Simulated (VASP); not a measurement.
MgZr2N:

```
Mg Zr N
1.0
     1.60136   -2.78321    0.03447
    -4.85135   -2.81050   -0.03042
    -0.07826    0.05081   -7.94928
Mg Zr N
2 4 2
Direct
  0.47982 0.48339 0.50066
  0.04506 0.98030 0.47871
  0.41585 0.85070 0.85396
  0.01653 0.34772 0.83765
  0.97753 0.67446 0.17331
  0.57630 0.14280 0.15383
  0.47405 0.52801 0.01933
  0.01487 0.99261 0.98256
```

```yaml
Program: VASP 6.6.1
Task: relaxation of cell and atoms
Functional: PBE
Potentials_or_basis: VASP PAW PBE potentials, release 64 (Mg, Zr_sv, N)
Cutoff: 600 eV
k_mesh: 6 × 4 × 4
Occupations: gaussian, width 0.2 eV
Spin: no spin polarisation
```

At the start: pressure 7.2 GPa; volume 17.89 Å³/atom.

Task: Where does the relaxation end?

Result: Over 26 steps the energy falls by 228.7 meV/atom and the volume is 18.01 Å³/atom (+0.7 %); space group P1 (No. 1, to 0.1 Å) before, C2/m (No. 12, to 0.1 Å).

The path:
| step | energy change (eV) | largest force (eV/Å) | pressure (GPa) | volume (Å³) |
| --- | --- | --- | --- | --- |
| 1 | 0.0000 | 7.1461 | 7.16 | 143.09 |
| 2 | -0.6815 | 1.6818 | -10.33 | 159.95 |
| 3 | -1.1954 | 1.7028 | -4.90 | 151.30 |
| 4 | -1.5666 | 0.9788 | 2.58 | 142.61 |
| 5 | -1.5666 | 0.9787 | 2.58 | 142.61 |
| 6 | -1.7319 | 0.5070 | 0.24 | 144.44 |
| 7 | -1.7425 | 0.5216 | -0.39 | 145.05 |
| 8 | -1.7793 | 0.3603 | -0.03 | 144.43 |
| 9 | -1.7873 | 0.3150 | 0.33 | 143.96 |
| 10 | -1.8015 | 0.2291 | -0.42 | 144.58 |
| 11 | -1.8051 | 0.2064 | -1.04 | 145.12 |
| 12 | -1.8131 | 0.1575 | -0.45 | 144.46 |
| 13 | -1.8164 | 0.1709 | 0.24 | 143.73 |
| 14 | -1.8196 | 0.1038 | 0.16 | 143.82 |
| 15 | -1.8232 | 0.0934 | -0.05 | 144.05 |
| 16 | -1.8248 | 0.0765 | -0.01 | 144.02 |
| 17 | -1.8268 | 0.0609 | 0.10 | 143.92 |
| 18 | -1.8279 | 0.0379 | -0.19 | 144.19 |
| 19 | -1.8279 | 0.0406 | -0.27 | 144.26 |
| 20 | -1.8286 | 0.0404 | -0.06 | 144.02 |
| 21 | -1.8286 | 0.0448 | 0.02 | 143.93 |
| 22 | -1.8289 | 0.0300 | 0.03 | 143.92 |
| 23 | -1.8292 | 0.0360 | 0.05 | 143.90 |
| 24 | -1.8294 | 0.0302 | -0.04 | 143.99 |
| 25 | -1.8295 | 0.0266 | -0.17 | 144.13 |
| 26 | -1.8296 | 0.0184 | -0.13 | 144.08 |

Final structure:
```yaml
crystal:
  lattice:
    - [1.63835, -2.81829, 0.01787]
    - [-4.88930, -2.80226, -0.01113]
    - [-0.04464, 0.03584, -7.84317]
  atoms:
    - { symbol: Mg, position: [0.49947, 0.49938, 0.50031] }
    - { symbol: Mg, position: [0.99734, 0.99924, 0.49988] }
    - { symbol: Zr, position: [0.49557, 0.83447, 0.83980] }
    - { symbol: Zr, position: [0.99641, 0.33448, 0.83978] }
    - { symbol: Zr, position: [0.00480, 0.66593, 0.16015] }
    - { symbol: Zr, position: [0.50514, 0.16595, 0.16012] }
    - { symbol: N, position: [0.50092, 0.50027, 0.99995] }
    - { symbol: N, position: [0.00036, 0.00027, 0.00001] }
```

Run time: the PBE cell relaxation behind this (8 atoms in its input) needed 48 min of wall time on one MPI rank of Intel Xeon 6975P-C (Granite Rapids). The command was `mpirun -np 1 vasp_std > vasp.out`. The host was shared, so the time is rough.
